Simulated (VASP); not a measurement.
# Be3CdS4 (P-43m) in VASP: a series of runs

Runs on Be3CdS4. Level: PBE. Tasks: relaxation of cell and atoms, single point.

Everything below comes from runs of VASP 6.6.1. Logs are shortened: lines on timing, memory, paths and dates and some standing lists are left out, and cuts for length are marked.

### Step 1. The cell of the first run

It takes space group P-43m (No. 215, cubic). Conventional cell: a = 5.309 Å, b = 5.309 Å, c = 5.309 Å, α = 90.00°, β = 90.00°, γ = 90.00°. Be (site symmetry -42m) has 4 S at 2.27 Å within 3.0 Å. Within 3.2 Å of Cd (site symmetry -43m) lie 4 S at 2.40 Å. S (site symmetry 3m) has 3 Be at 2.27 Å and 1 Cd at 2.40 Å within 3.0 Å.

The cell was generated, and may not be a known phase.

### Step 2. Relaxation of cell and atoms, PBE

The input, INCAR:

```
SYSTEM = Be3CdS4
PREC = Accurate
ENCUT = 600
EDIFF = 1E-7
ISMEAR = 0
SIGMA = 0.15
LREAL = .FALSE.
LASPH = .TRUE.
NELM = 120
ALGO = Normal
ISIF = 3
LWAVE = .FALSE.
LCHARG = .FALSE.
GGA = PE
IBRION = 2
NSW = 36
EDIFFG = -0.08
GGA_COMPAT = .FALSE.
NELMIN = 4
```

The input, KPOINTS:

```
regular mesh
0
G
  2 2 2
  0 0 0
```

The input, POSCAR:

```
Be3CdS4
1.0
    5.3088498600      0.0000000000      0.0000000000
    0.0000000000      5.3088498600      0.0000000000
    0.0000000000      0.0000000000      5.3088498600
Be Cd S
3 1 4
Direct
    0.0000000000      0.5000000000      0.5000000000
    0.5000000000      0.5000000000      0.0000000000
    0.5000000000      0.0000000000      0.5000000000
    0.0000000000      0.0000000000      0.0000000000
    0.7384977300      0.7384977300      0.2615022700
    0.7384977300      0.2615022700      0.7384977300
    0.2615022700      0.7384977300      0.7384977300
    0.2615022700      0.2615022700      0.2615022700
```

Potentials or basis: VASP PAW PBE potentials, release 64 (Be, Cd, S).

Command:

```sh
$ cat potpaw_PBE.64/Be/POTCAR potpaw_PBE.64/Cd/POTCAR potpaw_PBE.64/S/POTCAR > POTCAR
$ mpirun -np 1 vasp_std > vasp.out
```

OUTCAR:

```text
SYSTEM = Be3CdS4
   PREC = Accurate
   ENCUT = 600
   EDIFF = 1E-7
   ISMEAR = 0
   LREAL = .FALSE.
   LASPH = .TRUE.
   NELM = 120
   ISIF = 3
   GGA = PE
   IBRION = 2
   NSW = 36
   EDIFFG = -0.08
   NELMIN = 4

 ion  position               nearest neighbor table
   1  0.000  0.500  0.500-   5 2.27   6 2.27   7 2.27   8 2.27
   2  0.500  0.500  0.000-   5 2.27   6 2.27   7 2.27   8 2.27
   3  0.500  0.000  0.500-   5 2.27   6 2.27   7 2.27   8 2.27
   4  0.000  0.000  0.000-   5 2.40   6 2.40   7 2.40   8 2.40
   5  0.738  0.738  0.262-   1 2.27   2 2.27   3 2.27   4 2.40
   6  0.738  0.262  0.738-   1 2.27   2 2.27   3 2.27   4 2.40
   7  0.262  0.738  0.738-   1 2.27   2 2.27   3 2.27   4 2.40
   8  0.262  0.262  0.262-   1 2.27   2 2.27   3 2.27   4 2.40

  LATTYP: Found a simple cubic cell.
 ALAT       =     5.3088498600

  Lattice vectors:

 A1 = (   5.3088498600,   0.0000000000,   0.0000000000)
 A2 = (   0.0000000000,   5.3088498600,   0.0000000000)
 A3 = (   0.0000000000,   0.0000000000,   5.3088498600)

Analysis of symmetry for initial positions (statically):
=====================================================================
 Subroutine PRICEL returns:
 Original cell was already a primitive cell.

 Routine SETGRP: Setting up the symmetry group for a
 simple cubic supercell.

 Subroutine GETGRP returns: Found 24 space group operations
 (whereof 24 operations were pure point group operations)
 out of a pool of 48 trial point group operations.

The static configuration has the point symmetry T_d .

Analysis of symmetry for dynamics (positions and initial velocities):
=====================================================================
 Subroutine PRICEL returns:
 Original cell was already a primitive cell.

 Routine SETGRP: Setting up the symmetry group for a
 simple cubic supercell.

 Subroutine GETGRP returns: Found 24 space group operations
 (whereof 24 operations were pure point group operations)
 out of a pool of 48 trial point group operations.

The dynamic configuration has the point symmetry T_d .

 Subroutine INISYM returns: Found 24 space group operations
 (whereof 24 operations are pure point group operations),
 and found     1 'primitive' translations

----------------------------------------------------------------------------------------

                                     Primitive cell

  volume of cell :     149.6240

  direct lattice vectors                    reciprocal lattice vectors
     5.308849860  0.000000000  0.000000000     0.188364717  0.000000000  0.000000000
     0.000000000  5.308849860  0.000000000     0.000000000  0.188364717  0.000000000
     0.000000000  0.000000000  5.308849860     0.000000000  0.000000000  0.188364717

  length of vectors
     5.308849860  5.308849860  5.308849860     0.188364717  0.188364717  0.188364717

  position of ions in fractional coordinates (direct lattice)
     0.000000000  0.500000000  0.500000000
     0.500000000  0.500000000  0.000000000
     0.500000000  0.000000000  0.500000000
     0.000000000  0.000000000  0.000000000
     0.738497730  0.738497730  0.261502270
     0.738497730  0.261502270  0.738497730
     0.261502270  0.738497730  0.738497730
     0.261502270  0.261502270  0.261502270

  ion indices of the primitive-cell ions
   primitive index   ion index
                 1           1
                 2           2
                 3           3
                 4           4
                 5           5
                 6           6
                 7           7
                 8           8

----------------------------------------------------------------------------------------

 KPOINTS: regular mesh

Automatic generation of k-mesh.
 Grid dimensions read from file:
 generate k-points for:    2    2    2

 Generating k-lattice:

  Cartesian coordinates                     Fractional coordinates (reciprocal lattice)
     0.094182358  0.000000000  0.000000000     0.500000000  0.000000000  0.000000000
[... 32 lines left out ...]
   ISPIN  =      1    spin polarized calculation?
   LNONCOLLINEAR =      F non collinear calculations
   LSORBIT =      F    spin-orbit coupling
   LASPH  =      T    aspherical Exc in radial PAW
   ENCUT  =  600.0 eV  44.10 Ry    6.64 a.u.  10.60 10.60 10.60*2*pi/ulx,y,z
   NELM   =    120;   NELMIN=  4; NELMDL= -5     # of ELM steps
   EDIFF  = 0.1E-06   stopping-criterion for ELM
   LREAL  =      F    real-space projection
   EDIFFG = -.8E-01   stopping-criterion for IOM
   NSW    =     36    number of steps for IOM
   IBRION =      2    ionic relax: 0-MD 1-quasi-New 2-CG
   NFREE  =      1    steps in history (QN), initial steepest desc. (CG)
   ISIF   =      3    stress and relaxation
   ISYM   =      2    0-nonsym 1-usesym 2-fastsym
   POTIM  = 0.5000    time-step for ionic-motion
   TEBEG  =    0.0;   TEEND  =   0.0 temperature during run
   PSTRESS=    0.0 pullay stress
   NELECT =      42.0000    total number of electrons
   NUPDOWN=      -1.0000    fix difference up-down
   EMIN   =  10.00;   EMAX   =-10.00  energy-range for DOS
   EFERMI =   0.00;   METHOD = LEGACY
   ISMEAR =     0;   SIGMA  =   0.15  broadening in eV -4-tet -1-fermi 0-gaus
   EFERMI_NEDOS =   21; number of points for ismear=-14 and -15
   IALGO  =     38    algorithm
   IMIX   =      4    mixing-type and parameters
     AMIX     =   0.40;   BMIX     =  1.00
     AMIX_MAG =   1.60;   BMIX_MAG =  1.00
  volume/ion in A,a.u.               =      18.70       126.21
  Fermi-wavevector in a.u.,A,eV,Ry     =   1.071908  2.025612 15.632912  1.148987
  Thomas-Fermi vector in A             =   2.207662
   LORBIT       =      0    0 simple, 1 ext, 2 COOP (PROOUT), +10 PAW based schemes
   GGA     = PE    functional components
   LHFCALC =     F    Hartree Fock is set to
   AEXX    =    0.0000 exact exchange contribution
   IVDW    =     0    specifies the selected vdW correction
   LEPSILON=     F    determine dielectric tensor
   LRPA    =     F    only Hartree local field effects (RPA)
 conjugate gradient relaxation of ions
 non-spin polarized calculation
 Gauss-broadening in eV      SIGMA  =   0.15
  energy-cutoff  :      600.00
  volume of cell :      149.62
 maximum number of plane-waves:      5030
   NGX = 21   NGY = 21   NGZ = 21

--------------------------------------- Ionic step        1  -------------------------------------------

 number of electron      41.9999990 magnetization

 Free energy of the ion-electron system (eV)
  ---------------------------------------------------
  ext. energy  EPLUGINS =         0.00000000
  ---------------------------------------------------
  free energy    TOTEN  =       -34.53056915 eV

  energy without entropy =      -34.53056915  energy(sigma->0) =      -34.53056915

------------------------ aborting loop because EDIFF is reached ----------------------------------------

  FORCE on cell =-STRESS in cart. coord.  units (eV):
  Direction    XX          YY          ZZ          XY          YZ          ZX
  --------------------------------------------------------------------------------------
  -------------------------------------------------------------------------------------
  Total       -3.9879124     -3.9879124     -3.9879124      0.0000000     -0.0000000      0.0000000
  in kB      -42.7026532    -42.7026532    -42.7026532      0.0000000     -0.0000000      0.0000000
  external PRESSURE =     -42.7026532 kB  Pullay stress =       0.0000000 kB
[... 153 lines left out ...]
  energy  without entropy=      -35.1210720602  energy(sigma->0) =      -35.12107206

--------------------------------------- Ionic step        5  -------------------------------------------

 number of electron      42.0000008 magnetization

 Free energy of the ion-electron system (eV)
  ---------------------------------------------------
  ext. energy  EPLUGINS =         0.00000000
  ---------------------------------------------------
  free energy    TOTEN  =       -35.13065493 eV

  energy without entropy =      -35.13065493  energy(sigma->0) =      -35.13065493

 E-fermi :   3.7757     XC(G=0):  -9.4829

 val. band max:        3.0969710580   @ k =   0.0000   0.0000   0.0000
 cond. band min:       6.3494683691   @ k =   0.0000   0.0000   0.0000
 fundamental gap:      3.2524973111
 Fermi energy:         3.7757378878

 k-point     1 :       0.0000    0.0000    0.0000
  band No.  band energies     occupation
      1     -10.1310      2.00000
      2      -8.5443      2.00000
      3      -8.5443      2.00000
      4      -8.5443      2.00000
      5      -4.2625      2.00000
      6      -4.2625      2.00000
[... 140 lines left out ...]
  FREE ENERGIE OF THE ION-ELECTRON SYSTEM (eV)
  ---------------------------------------------------
  free  energy   TOTEN  =       -35.1306549261 eV

  energy  without entropy=      -35.1306549260  energy(sigma->0) =      -35.13065493

 reached required accuracy - stopping structural energy minimisation
```

It took 2.4 min on 1 thread of Intel Xeon 8481C, shared host; peak memory 0.27 GiB.

What came out:

```
Free energy                           : -35.1307 eV
Relaxed volume                        : 17.25 Å³/atom
Relaxed cell                          : a = 5.168 Å, b = 5.168 Å, c = 5.168 Å, α = 90.00°, β = 90.00°, γ = 90.00°
Space group after relaxing (to 0.1 Å) : P-43m (No. 215)
Energy gained by relaxing             : 75.0 meV/atom
Ionic steps                           : 5
Pressure after relaxing               : -0.4 GPa
Largest force after relaxing          : 0.043 eV/Å
Band gap on the k mesh                : 3.25 eV
```

Forces in eV/Å, atoms in the order of the input:
```
Be   0.000  0.000  0.000
Be   0.000  0.000  0.000
Be   0.000  0.000  0.000
Cd   0.000  0.000  0.000
S    0.025  0.025 -0.025
S    0.025 -0.025  0.025
S   -0.025  0.025  0.025
S   -0.025 -0.025 -0.025
```

Step by step:
```tsv
step	energy change (eV)	largest force (eV/Å)	pressure (GPa)	volume (Å³)
1	0.0000	1.7005	-4.27	149.62
2	-0.5508	0.6227	-0.53	139.09
3	-0.5904	0.1931	1.24	135.53
4	-0.5905	0.2277	1.09	135.80
5	-0.6001	0.0426	-0.38	138.02
```

Final structure:
```yaml
crystal:
  lattice:
    - [5.16788, 0.00000, 0.00000]
    - [0.00000, 5.16788, 0.00000]
    - [0.00000, 0.00000, 5.16788]
  atoms:
    - { symbol: Be, position: [0.00000, 0.50000, 0.50000] }
    - { symbol: Be, position: [0.50000, 0.50000, 0.00000] }
    - { symbol: Be, position: [0.50000, 0.00000, 0.50000] }
    - { symbol: Cd, position: [0.00000, 0.00000, 0.00000] }
    - { symbol: S, position: [0.72512, 0.72512, 0.27488] }
    - { symbol: S, position: [0.72512, 0.27488, 0.72512] }
    - { symbol: S, position: [0.27488, 0.72512, 0.72512] }
    - { symbol: S, position: [0.27488, 0.27488, 0.27488] }
```

Caveat: the k points lie up to 0.61 Å⁻¹ apart in the final cell; the relaxation stopped at a loose force limit of 0.08 eV/Å, so its end isn't a converged minimum.

### Step 3. Relaxation of cell and atoms, PBE

This run uses another cell than the first one, of 16.68 Å³/atom.

The input, INCAR:

```
PREC     = Accurate       # precision mode
ENCUT    = 600            # plane-wave cutoff, eV
EDIFF    = 1E-7           # SCF threshold, eV
ISMEAR   = 0              # smearing method
SIGMA    = 0.15           # smearing width, eV
LREAL    = False          # projectors in reciprocal space
LASPH    = True           # aspherical terms in the spheres
NELM     = 120            # most SCF steps
ALGO     = Normal         # electronic algorithm
ISIF     = 3              # what is computed and relaxed
LWAVE    = False          # write WAVECAR
LCHARG   = False          # write CHGCAR
GGA      = PE             # functional
IBRION   = 2              # ionic algorithm
NSW      = 36             # ionic steps
EDIFFG   = -0.08          # ionic threshold
GGA_COMPAT= False        
NELMIN   = 4
```

The input, KPOINTS:

```
regular mesh
0
Gamma
  3 3 3
```

The input, POSCAR:

```
Be3CdS4
1.0
    5.1100000000      0.0000000000      0.0000000000
    0.0000000000      5.1100000000      0.0000000000
    0.0000000000      0.0000000000      5.1100000000
Be Cd S
3 1 4
Direct
    0.0000000000      0.5000000000      0.5000000000
    0.5000000000      0.0000000000      0.5000000000
    0.5000000000      0.5000000000      0.0000000000
    0.0000000000      0.0000000000      0.0000000000
    0.7230000000      0.7230000000      0.2770000000
    0.2770000000      0.2770000000      0.2770000000
    0.7230000000      0.2770000000      0.7230000000
    0.2770000000      0.7230000000      0.7230000000
```

Potentials or basis: VASP PAW PBE potentials, release 64 (Be, Cd, S).

Command:

```sh
$ cat potpaw_PBE.64/Be/POTCAR potpaw_PBE.64/Cd/POTCAR potpaw_PBE.64/S/POTCAR > POTCAR
$ mpirun -np 1 vasp_std > vasp.out
```

It took 96 s on 1 thread of Intel Xeon (Emerald Rapids), shared host; peak memory 0.27 GiB.

The run converged. Its results:

```yaml
Free_energy: -35.2774 eV
Relaxed_volume: 17.13 Å³/atom
Relaxed_cell: a = 5.155 Å, b = 5.155 Å, c = 5.155 Å, α = 90.00°, β = 90.00°, γ = 90.00°
Space_group_after_relaxing_to_0.1_Å: P-43m (No. 215)
Energy_gained_by_relaxing: 4.4 meV/atom
Ionic_steps: 4
Pressure_after_relaxing: 0.0 GPa
Largest_force_after_relaxing: 0.008 eV/Å
Band_gap_on_the_k_mesh: 3.25 eV
```

Forces in eV/Å, atoms in the order of the input:
```
Be   0.000  0.000  0.000
Be   0.000  0.000  0.000
Be   0.000  0.000  0.000
Cd   0.000  0.000  0.000
S    0.005  0.005 -0.005
S   -0.005 -0.005 -0.005
S    0.005 -0.005  0.005
S   -0.005  0.005  0.005
```

Step by step:
| step | energy change (eV) | largest force (eV/Å) | pressure (GPa) | volume (Å³) |
| --- | --- | --- | --- | --- |
| 1 | 0.0000 | 0.3061 | 2.08 | 133.43 |
| 2 | -0.0329 | 0.1023 | -0.43 | 137.66 |
| 3 | -0.0331 | 0.1169 | -0.26 | 137.34 |
| 4 | -0.0349 | 0.0084 | -0.01 | 137.01 |

Final structure:
```
CELL_PARAMETERS angstrom
5.15527 0.00000 0.00000
0.00000 5.15527 0.00000
0.00000 0.00000 5.15527
ATOMIC_POSITIONS crystal
Be 0.00000 0.50000 0.50000
Be 0.50000 0.00000 0.50000
Be 0.50000 0.50000 0.00000
Cd 0.00000 0.00000 0.00000
S 0.72524 0.72524 0.27476
S 0.27476 0.27476 0.27476
S 0.72524 0.27476 0.72524
S 0.27476 0.72524 0.72524
```

Levels at points of the mesh, in eV from the valence-band top:
```tsv
k point	band 18	band 19	band 20	band 21	band 22	band 23	band 24	band 25
(0.00, 0.00, 0.00)	-2.48	0.00	0.00	0.00	3.25	3.25	3.25	3.50
```

Caveat: an odd mesh through Γ misses points on the zone boundary, where band edges can lie.

### Step 4. Single point, PBE

This run uses another cell than the first one, of 17.29 Å³/atom.

The input, INCAR:

```
  ALGO = Normal
  EDIFF = 1E-6
  ENCUT = 600
  GGA = PE
  GGA_COMPAT = False
  ISIF = 2
  ISMEAR = 0
  LASPH = True
  LCHARG = False
  LREAL = False
  LWAVE = False
  NBANDS = 31
  NELM = 120
  PREC = Accurate
  SIGMA = 0.15
```

The input, KPOINTS:

```
k-points
0
Gamma
  2 2 2
```

The input, POSCAR:

```
Be3CdS4
1.0
    5.1712460845      0.0000000000      0.0000000000
    0.0000000000      5.1712460845      0.0000000000
    0.0000000000      0.0000000000      5.1712460845
Be Cd S
3 1 4
Direct
    0.0000000000      0.5000000000      0.5000000000
    0.5000000000      0.5000000000      0.0000000000
    0.5000000000      0.0000000000      0.5000000000
    0.0000000000      0.0000000000      0.0000000000
    0.7252403159      0.7252403159      0.2747596841
    0.7252403159      0.2747596841      0.7252403159
    0.2747596841      0.7252403159      0.7252403159
    0.2747596841      0.2747596841      0.2747596841
```

Command:

```sh
$ cat potpaw_PBE.64/Be/POTCAR potpaw_PBE.64/Cd/POTCAR potpaw_PBE.64/S/POTCAR > POTCAR
$ mpirun -np 1 vasp_std > vasp.out
```

Run time: 27 s. Hardware: 1 thread of Intel Xeon (Emerald Rapids), shared host; peak memory 0.25 GiB.

The run converged. Its results:

| Property | Result |
| --- | --- |
| Free energy | -35.1285 eV |
| Pressure | -0.5 GPa |
| Largest force | 0.028 eV/Å |
| Band gap on the k mesh | 3.26 eV |

Forces in eV/Å, atoms in the order of the input:
```
Be   0.000  0.000  0.000
Be   0.000  0.000  0.000
Be   0.000  0.000  0.000
Cd   0.000  0.000  0.000
S    0.016  0.016 -0.016
S    0.016 -0.016  0.016
S   -0.016  0.016  0.016
S   -0.016 -0.016 -0.016
```

Levels at points of the mesh, in eV from the valence-band top:
```tsv
k point	band 18	band 19	band 20	band 21	band 22	band 23	band 24	band 25
(0.00, 0.00, 0.00)	-2.45	0.00	0.00	0.00	3.26	3.26	3.26	3.44
(0.50, 0.00, 0.00)	-1.80	-1.80	-0.78	-0.78	3.88	4.61	5.34	5.42
(0.50, 0.50, 0.00)	-1.97	-1.05	-0.56	-0.56	4.97	4.98	4.98	5.63
(0.50, 0.50, 0.50)	-1.27	-0.27	-0.27	-0.27	3.81	4.32	4.32	4.32
```

Caveat: the k points lie up to 0.61 Å⁻¹ apart.

### Step 5. Single point, PBE

This run uses another cell than the first one, of 16.96 Å³/atom.

The input, INCAR:

```
SYSTEM = Be3CdS4
ALGO = Normal
EDIFF = 1E-6
ENCUT = 600
GGA = PE
GGA_COMPAT = .False.
ISIF = 2
ISMEAR = 0
LASPH = .True.
LCHARG = .False.
LREAL = .False.
LWAVE = .False.
NBANDS = 31
NELM = 120
PREC = Accurate
SIGMA = 0.15
```

The input, KPOINTS:

```
k-points
0
Gamma
  3 3 3
  0 0 0
```

The input, POSCAR:

```
Be3CdS4
1.0
    5.1381543111      0.0000000000      0.0000000000
    0.0000000000      5.1381543111      0.0000000000
    0.0000000000      0.0000000000      5.1381543111
Be Cd S
3 1 4
Direct
    0.0000000000      0.5000000000      0.5000000000
    0.5000000000      0.0000000000      0.5000000000
    0.5000000000      0.5000000000      0.0000000000
    0.0000000000      0.0000000000      0.0000000000
    0.7262009668      0.7262009668      0.2737990332
    0.2737990332      0.2737990332      0.2737990332
    0.7262009668      0.2737990332      0.7262009668
    0.2737990332      0.7262009668      0.7262009668
```

Command:

```sh
$ cat potpaw_PBE.64/Be/POTCAR potpaw_PBE.64/Cd/POTCAR potpaw_PBE.64/S/POTCAR > POTCAR
$ mpirun -np 1 vasp_std > vasp.out
```

Run time: 25 s. Hardware: 1 thread of Intel Xeon 8481C, shared host; peak memory 0.26 GiB.

The run converged. Its results:

```yaml
Free_energy: -35.2715 eV
Pressure: 0.9 GPa
Largest_force: 0.158 eV/Å
Band_gap_on_the_k_mesh: 3.24 eV
```

Forces in eV/Å, atoms in the order of the input:
```
Be   0.000  0.000  0.000
Be   0.000  0.000  0.000
Be   0.000  0.000  0.000
Cd   0.000  0.000  0.000
S   -0.091 -0.091  0.091
S    0.091  0.091  0.091
S   -0.091  0.091 -0.091
S    0.091 -0.091 -0.091
```

Levels at points of the mesh, in eV from the valence-band top:
| k point | band 17 | band 18 | band 19 | band 20 | band 21 | band 22 | band 23 | band 24 | band 25 | band 26 |
| --- | --- | --- | --- | --- | --- | --- | --- | --- | --- | --- |
| (0.00, 0.00, 0.00) | -2.50 | -2.50 | 0.00 | 0.00 | 0.00 | 3.24 | 3.24 | 3.24 | 3.58 | 4.05 |

Caveat: an odd mesh through Γ misses points on the zone boundary, where band edges can lie.

### Step 6. The runs side by side

```csv
task,cell,k mesh,gap on the mesh (eV),pressure (GPa),relaxed volume (Å³/atom),largest force (eV/Å)
relaxation of cell and atoms,"relaxed from a = 5.309 Å, 8 atoms, atomic positions A",2 × 2 × 2,3.25,-0.4,17.25,0.04
relaxation of cell and atoms,"relaxed from a = 5.110 Å, 8 atoms, atomic positions B",3 × 3 × 3,3.25,0.0,17.13,0.01
single point,"a = 5.171 Å, 8 atoms, atomic positions C",2 × 2 × 2,3.26,-0.5,-,0.03
single point,"a = 5.138 Å, 8 atoms, atomic positions D",3 × 3 × 3,3.24,0.9,-,0.16
```

Alike in all rows: level PBE; potentials or basis VASP PAW PBE potentials, release 64 (Be, Cd, S); no spin polarisation; cutoff (eV) 600; smearing gaussian 0.15 eV.

Caveats: some runs use coarse meshes; an odd mesh through Γ misses points on the zone boundary, where band edges can lie (at least some runs); the relaxation stopped at a loose force limit of 0.08 eV/Å, so its end isn't a converged minimum (at least some runs).

Absolute energies hang on the potentials; compare differences alone.
